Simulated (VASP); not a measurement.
HoNb3I: single point with PBE

HoNb3I:

```
Ho Nb I
1.0
     5.03529    0.00000    0.00000
     0.00000    5.03529    0.00000
     0.00000    0.00000    5.03529
Ho Nb I
1 3 1
Direct
  0.00000 0.00000 0.00000
  0.50000 0.00000 0.00000
  0.00000 0.50000 0.00000
  0.00000 0.00000 0.50000
  0.50000 0.50000 0.50000
```

```json
{"Program": "VASP 6.6.1", "Task": "single point", "Functional": "PBE", "Potentials or basis": "VASP PAW PBE potentials, release 64 (Ho_3, Nb_sv, I), 4f in core", "Cutoff": "400 eV", "k mesh": "8 × 8 × 8", "Occupations": "gaussian, width 0.1 eV", "Spin": "no spin polarisation", "Dipole correction": "no", "k mesh for the DOS": "12 × 12 × 12", "Occupations for the DOS": "tetrahedron", "Further INCAR settings": "ALGO = Normal; EDIFF = 1e-06"}
```

```json
{
  "Valence electrons inside the program's atomic spheres": "Ho 10.26; Nb 10.70; I 4.11"
}
```

Levels at points of the mesh, in eV from the Fermi level:
```csv
k point,band 23,band 24,band 25,band 26,band 27,band 28,band 29,band 30,band 31,band 32
"(0.00, 0.00, 0.00)",-3.17,-2.13,-2.13,-1.46,-1.46,-0.75,0.48,0.48,0.48,2.14
"(0.50, 0.00, 0.00)",-1.39,-1.39,-0.96,-0.75,-0.43,-0.27,-0.27,0.05,0.83,1.40
"(0.50, 0.50, 0.00)",-0.74,-0.74,-0.67,-0.60,-0.40,0.41,0.66,0.98,0.99,1.00
"(0.50, 0.50, 0.50)",-0.51,-0.42,-0.42,-0.42,1.04,1.04,1.14,1.30,1.33,1.42
```

Run time: 9.7 min on 1 thread of Intel(R) Xeon(R) Platinum 8259CL CPU @ 2.50GHz (Skylake/Cascade Lake), with other jobs on the host, peak memory 0.36 GiB.

Caveat: spin-orbit coupling is left out, which moves the levels of the heavy elements; the 4f electrons are frozen in the core, so they carry no moment and show no levels; an odd number of electrons without spin polarisation forces a metal; a magnetic or distorted state may lie lower; the run has no spin polarisation. Spin polarisation is off, so any magnetic state and its effect on volume and gap are missing.
